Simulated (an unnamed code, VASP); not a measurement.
Mg2BeS3 in VASP and in the unnamed code

```
CELL_PARAMETERS angstrom
5.79846 -3.34551 0.00000
5.79846 3.34551 0.00000
0.00000 0.00000 6.13370
ATOMIC_POSITIONS crystal
Mg 0.48885 0.83408 0.99836
Mg 0.51115 0.16592 0.49836
Mg 0.16592 0.51115 0.99836
Mg 0.83408 0.48885 0.49836
Be 0.15598 0.84402 0.49547
Be 0.84402 0.15598 0.99547
S 0.16611 0.53401 0.59682
S 0.46599 0.83389 0.59682
S 0.86910 0.13090 0.64618
S 0.83389 0.46599 0.09682
S 0.53401 0.16611 0.09682
S 0.13090 0.86910 0.14618
```

Alike in both runs: task single point; functional r2SCAN; k mesh 4 × 4 × 4; occupations gaussian, width 0.02 eV; no spin polarisation.

|  | VASP | unnamed code |
| --- | --- | --- |
| version | VASP 6.6.1 | unnamed code |
| potentials or method | VASP PAW PBE potentials, release 64 (Mg, Be, S) | scalar-relativistic, plane waves, PAW |
| plane-wave cutoff (eV) | 660 | 500 |
| valence electrons in the cell | 48 | 80 |

|  | VASP | unnamed code | unnamed code less VASP |
| --- | --- | --- | --- |
| gap on the k mesh at the Fermi level (eV) | 4.42 | 4.43 | +0.011 |
| least direct gap on the mesh (eV) | 4.42 | 4.43 | +0.011 |
| pressure (GPa) | -1.1 | -0.9 | +0.15 |
| traceless stress, the component that is largest in VASP (GPa) | 0.09 | 0.06 | -0.022 |
| rms of the force components (eV/Å) | 0.056 | 0.040 | -0.0162 |

VASP's potentials were made for PBE, not for r2SCAN. Atom by atom the forces differ by 0.016 eV/Å (rms over components). VASP's potentials hold 48 valence electrons a cell and the unnamed code's 80, so a difference there can come from the potentials and not from the codes.

Cost of the runs:

|  | VASP | unnamed code |
| --- | --- | --- |
| wall time | not given | 275 s |
| run on | 1 core | 1 thread |
| processor | virtual AMD Turin | Intel Xeon Platinum 8259CL (Skylake/Cascade Lake) |
| launch command | `mpirun -np 1 vasp_std > vasp.out` | `dft run input.yaml --threads 1 --pin off --max-ram 2560MiB --backend cpu --events-out ev --progress --plain --runs-dir out` |

Each run was timed once on a host shared with other jobs, which can slow it. A run may also have computed things that aren't shown. The unnamed code was a development build.
